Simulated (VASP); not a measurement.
# MgS (Fm-3m) in VASP: a series of runs, part 2 of 2

VASP 6.6.1.

## Step 3: Relaxation of cell and atoms, LDA, target pressure 10 GPa, at which the enthalpy is minimised

The input, INCAR:

```
PREC = Accurate
ENCUT = 600
EDIFF = 1E-7
ISMEAR = 0
SIGMA = 0.01
LREAL = False
LASPH = True
NELM = 120
ALGO = Normal
ISIF = 3
LWAVE = False
LCHARG = False
IBRION = 2
NSW = 100
EDIFFG = -0.002
PSTRESS = 100.0
GGA_COMPAT = False
NELMIN = 4
```

The input, KPOINTS:

```
regular mesh
0
Gamma
  8 8 8
```

The input, POSCAR:

```
MgS
1.0
    0.0000000000      2.5641821436      2.5641821436
    2.5641821436      0.0000000000      2.5641821436
    2.5641821436      2.5641821436      0.0000000000
Mg S
1 1
Direct
    0.0000000000      0.0000000000      0.0000000000
    0.5000000000      0.5000000000      0.5000000000
```

Potentials or basis: VASP PAW LDA potentials, release 64 (Mg, S).

Started as:

```bash
$ cat potpaw_LDA.64/Mg/POTCAR potpaw_LDA.64/S/POTCAR > POTCAR
$ mpirun -np 1 vasp_std > vasp.out
```

OUTCAR:

```text
PREC = Accurate
   ENCUT = 600
   EDIFF = 1E-7
   ISMEAR = 0
   LREAL = False
   LASPH = True
   NELM = 120
   ISIF = 3
   IBRION = 2
   NSW = 100
   EDIFFG = -0.002
   PSTRESS = 100.0
   NELMIN = 4

 ion  position               nearest neighbor table
   1  0.000  0.000  0.000-   2 2.56   2 2.56   2 2.56   2 2.56   2 2.56   2 2.56
   2  0.500  0.500  0.500-   1 2.56   1 2.56   1 2.56   1 2.56   1 2.56   1 2.56

  LATTYP: Found a face centered cubic cell.
 ALAT       =     5.1283642872

  Lattice vectors:

 A1 = (   0.0000000000,   2.5641821436,   2.5641821436)
 A2 = (   2.5641821436,   0.0000000000,   2.5641821436)
 A3 = (   2.5641821436,   2.5641821436,   0.0000000000)

Analysis of symmetry for initial positions (statically):
=====================================================================
 Subroutine PRICEL returns:
 Original cell was already a primitive cell.

 Routine SETGRP: Setting up the symmetry group for a
 face centered cubic supercell.

 Subroutine GETGRP returns: Found 48 space group operations
 (whereof 48 operations were pure point group operations)
 out of a pool of 48 trial point group operations.

The static configuration has the point symmetry O_h .

Analysis of symmetry for dynamics (positions and initial velocities):
=====================================================================
 Subroutine PRICEL returns:
 Original cell was already a primitive cell.

 Routine SETGRP: Setting up the symmetry group for a
 face centered cubic supercell.

 Subroutine GETGRP returns: Found 48 space group operations
 (whereof 48 operations were pure point group operations)
 out of a pool of 48 trial point group operations.

The dynamic configuration has the point symmetry O_h .

 Subroutine INISYM returns: Found 48 space group operations
 (whereof 48 operations are pure point group operations),
 and found     1 'primitive' translations

----------------------------------------------------------------------------------------

                                     Primitive cell

  volume of cell :      33.7191

  direct lattice vectors                    reciprocal lattice vectors
     0.000000000  2.564182144  2.564182144    -0.194993948  0.194993948  0.194993948
     2.564182144  0.000000000  2.564182144     0.194993948 -0.194993948  0.194993948
     2.564182144  2.564182144  0.000000000     0.194993948  0.194993948 -0.194993948

  length of vectors
     3.626301164  3.626301164  3.626301164     0.337739425  0.337739425  0.337739425

  position of ions in fractional coordinates (direct lattice)
     0.000000000  0.000000000  0.000000000
     0.500000000  0.500000000  0.500000000

  ion indices of the primitive-cell ions
   primitive index   ion index
                 1           1
                 2           2

----------------------------------------------------------------------------------------

 KPOINTS: regular mesh

Automatic generation of k-mesh.
 Grid dimensions read from file:
 generate k-points for:    8    8    8

 Generating k-lattice:

  Cartesian coordinates                     Fractional coordinates (reciprocal lattice)
[... 22 lines left out ...]
  0.125000  0.125000  0.000000      6.000000
[... 16 lines left out ...]
  0.500000  0.250000  0.125000     48.000000
 -0.375000  0.250000  0.125000     24.000000
 [... further k-points ...]
   k-points           NKPTS =     29   k-points in BZ     NKDIM =     29   number of bands    NBANDS=      8
   number of dos      NEDOS =    301   number of ions     NIONS =      2
   total plane-waves  NPLWV =  27000
   dimension x,y,z NGX =    30 NGY =   30 NGZ =   30
   dimension x,y,z NGXF=    60 NGYF=   60 NGZF=   60
   ions per type =               1   1
   NGX,Y,Z   is equivalent  to a cutoff of  13.75, 13.75, 13.75 a.u.
   NGXF,Y,Z  is equivalent  to a cutoff of  27.51, 27.51, 27.51 a.u.
 SYSTEM =  unknown system
   PREC   = accura    normal or accurate (medium, high low for compatibility)
   ISTART =      0    job   : 0-new  1-cont  2-samecut
   ICHARG =      2    charge: 1-file 2-atom 10-const
   ISPIN  =      1    spin polarized calculation?
   LNONCOLLINEAR =      F non collinear calculations
   LSORBIT =      F    spin-orbit coupling
   LASPH  =      T    aspherical Exc in radial PAW
   ENCUT  =  600.0 eV  44.10 Ry    6.64 a.u.   7.24  7.24  7.24*2*pi/ulx,y,z
   NELM   =    120;   NELMIN=  4; NELMDL= -5     # of ELM steps
   EDIFF  = 0.1E-06   stopping-criterion for ELM
   LREAL  =      F    real-space projection
   EDIFFG = -.2E-02   stopping-criterion for IOM
   NSW    =    100    number of steps for IOM
   IBRION =      2    ionic relax: 0-MD 1-quasi-New 2-CG
   NFREE  =      1    steps in history (QN), initial steepest desc. (CG)
   ISIF   =      3    stress and relaxation
   ISYM   =      2    0-nonsym 1-usesym 2-fastsym
   POTIM  = 0.5000    time-step for ionic-motion
   TEBEG  =    0.0;   TEEND  =   0.0 temperature during run
   PSTRESS=  100.0 pullay stress
   NELECT =       8.0000    total number of electrons
   NUPDOWN=      -1.0000    fix difference up-down
   EMIN   =  10.00;   EMAX   =-10.00  energy-range for DOS
   EFERMI =   0.00;   METHOD = LEGACY
   ISMEAR =     0;   SIGMA  =   0.01  broadening in eV -4-tet -1-fermi 0-gaus
   EFERMI_NEDOS =   21; number of points for ismear=-14 and -15
   IALGO  =     38    algorithm
   IMIX   =      4    mixing-type and parameters
     AMIX     =   0.40;   BMIX     =  1.00
     AMIX_MAG =   1.60;   BMIX_MAG =  1.00
  volume/ion in A,a.u.               =      16.86       113.77
  Fermi-wavevector in a.u.,A,eV,Ry     =   1.013474  1.915188 13.974947  1.027130
  Thomas-Fermi vector in A             =   2.146645
   LORBIT       =      0    0 simple, 1 ext, 2 COOP (PROOUT), +10 PAW based schemes
   GGA     = CA    functional components
   LHFCALC =     F    Hartree Fock is set to
   AEXX    =    0.0000 exact exchange contribution
   IVDW    =     0    specifies the selected vdW correction
   LEPSILON=     F    determine dielectric tensor
   LRPA    =     F    only Hartree local field effects (RPA)
 conjugate gradient relaxation of ions
 non-spin polarized calculation
 Gauss-broadening in eV      SIGMA  =   0.01
  energy-cutoff  :      600.00
  volume of cell :       33.72
 maximum number of plane-waves:      1158
 NGX is ok and might be reduce to    30

--------------------------------------- Ionic step        1  -------------------------------------------

 number of electron       8.0000001 magnetization

 Free energy of the ion-electron system (eV)
  ---------------------------------------------------
  ext. energy  EPLUGINS =         0.00000000
  ---------------------------------------------------
  free energy    TOTEN  =        -9.59249370 eV

  energy without entropy =       -9.59249370  energy(sigma->0) =       -9.59249370

------------------------ aborting loop because EDIFF is reached ----------------------------------------

  FORCE on cell =-STRESS in cart. coord.  units (eV):
  Direction    XX          YY          ZZ          XY          YZ          ZX
  --------------------------------------------------------------------------------------
  -------------------------------------------------------------------------------------
  Total       -0.1103769     -0.1103769     -0.1103769      0.0000000      0.0000000      0.0000000
  in kB       -5.2445965     -5.2445965     -5.2445965      0.0000000      0.0000000      0.0000000
  external PRESSURE =    -105.2445965 kB  Pullay stress =     100.0000000 kB
[... 177 lines left out ...]
--------------------------------------- Ionic step        6  -------------------------------------------

 number of electron       7.9999999 magnetization

 Free energy of the ion-electron system (eV)
  ---------------------------------------------------
  ext. energy  EPLUGINS =         0.00000000
  ---------------------------------------------------
  free energy    TOTEN  =        -9.50441858 eV

  energy without entropy =       -9.50441858  energy(sigma->0) =       -9.50441858

 E-fermi :   5.0907     XC(G=0): -10.6020

 val. band max:        5.0059797885   @ k =   0.0000   0.0000   0.0000
 cond. band min:       7.8646965853   @ k =   0.5000   0.5000   0.0000
 fundamental gap:      2.8587167968
 Fermi energy:         5.0907306382

 k-point     1 :       0.0000    0.0000    0.0000
  band No.  band energies     occupation
      1      -8.5596      2.00000
      2       5.0060      2.00000
      3       5.0060      2.00000
      4       5.0060      2.00000
      5       9.7580      0.00000
      6      12.7006      0.00000
      7      12.7006      0.00000
      8      12.7006      0.00000
[... 243 lines left out ...]
 k-point    24 :      -0.3750    0.2500    0.1250
  band No.  band energies     occupation
      1      -6.5461      2.00000
      2      -0.1473      2.00000
      3       2.3550      2.00000
      4       3.5415      2.00000
      5      10.7084      0.00000
      6      11.2438      0.00000
      7      13.7264      0.00000
      8      14.9850      0.00000

 [... further k-points ...]
[... 5 lines left out ...]
  --------------------------------------------------------------------------------------
  -------------------------------------------------------------------------------------
  Total        1.8993436      1.8993436      1.8993436      0.0000000      0.0000000      0.0000000
  in kB       99.9865220     99.9865220     99.9865220      0.0000000      0.0000000      0.0000000
  external PRESSURE =      -0.0134780 kB  Pullay stress =     100.0000000 kB
[... 21 lines left out ...]
  energy  without entropy=       -9.5044185816  energy(sigma->0) =       -9.50441858

  enthalpy is  TOTEN    =        -7.6048189435 eV   P V=        1.8995996382

 reached required accuracy - stopping structural energy minimisation
```

OSZICAR:

```text
N       E                     dE             d eps       ncg     rms          rms(c)
DAV:   1     0.221944332946E+02    0.22194E+02   -0.42405E+03   472   0.946E+02
DAV:   2    -0.905097290457E+01   -0.31245E+02   -0.30341E+02   616   0.110E+02
DAV:   3    -0.100124873292E+02   -0.96151E+00   -0.96151E+00   584   0.258E+01
DAV:   4    -0.100163962392E+02   -0.39089E-02   -0.39089E-02   720   0.181E+00
[... 46 lines left out ...]
       N       E                     dE             d eps       ncg     rms          rms(c)
DAV:   1    -0.950444356112E+01    0.18103E-02   -0.53015E-04   568   0.155E-01    0.415E-02
DAV:   2    -0.950442125879E+01    0.22302E-04   -0.62960E-05   480   0.448E-02    0.138E-02
DAV:   3    -0.950441862587E+01    0.26329E-05   -0.13539E-05   536   0.213E-02    0.917E-03
DAV:   4    -0.950441858163E+01    0.44231E-07   -0.91859E-08   392   0.276E-03
   6 F= -.76048189E+01 E0= -.76048189E+01  d E =-.318890E-04
```

Run time: 40 s. Hardware: 1 thread of Intel Xeon 8481C, shared host; peak memory 0.16 GiB.

Results:

```yaml
Free_energy: -9.5044 eV
Relaxed_volume: 15.22 Å³/atom
Relaxed_cell: a = 3.505 Å, b = 3.505 Å, c = 3.505 Å, α = 60.00°, β = 60.00°, γ = 60.00°
Space_group_after_relaxing_to_0.1_Å: Fm-3m (No. 225)
Energy_change_on_relaxing_the_run_minimises_the_enthalpy: +44.0 meV/atom
Ionic_steps: 6
Pressure_after_relaxing: 10.0 GPa
Band_gap_on_the_k_mesh: 2.86 eV (least direct gap 4.75 eV)
```

Step by step:
| step | energy change (eV) | largest force (eV/Å) | pressure (GPa) | volume (Å³) |
| --- | --- | --- | --- | --- |
| 1 | 0.0000 | 0.0000 | -0.52 | 33.72 |
| 2 | 0.2502 | 0.0000 | 18.71 | 28.60 |
| 3 | 0.0872 | 0.0000 | 9.95 | 30.45 |
| 4 | 0.0912 | 0.0000 | 10.21 | 30.39 |
| 5 | 0.0862 | 0.0000 | 9.88 | 30.46 |
| 6 | 0.0881 | 0.0000 | 10.00 | 30.43 |

Final structure:
```yaml
crystal:
  lattice:
    - [0.00000, 2.47807, 2.47807]
    - [2.47807, 0.00000, 2.47807]
    - [2.47807, 2.47807, 0.00000]
  atoms:
    - { symbol: Mg, position: [0.00000, 0.00000, 0.00000] }
    - { symbol: S, position: [0.50000, 0.50000, 0.50000] }
```

Caveat: the cell is relaxed towards a set pressure, so the run minimises the enthalpy, not the energy. LDA usually gives volumes a few per cent too small.
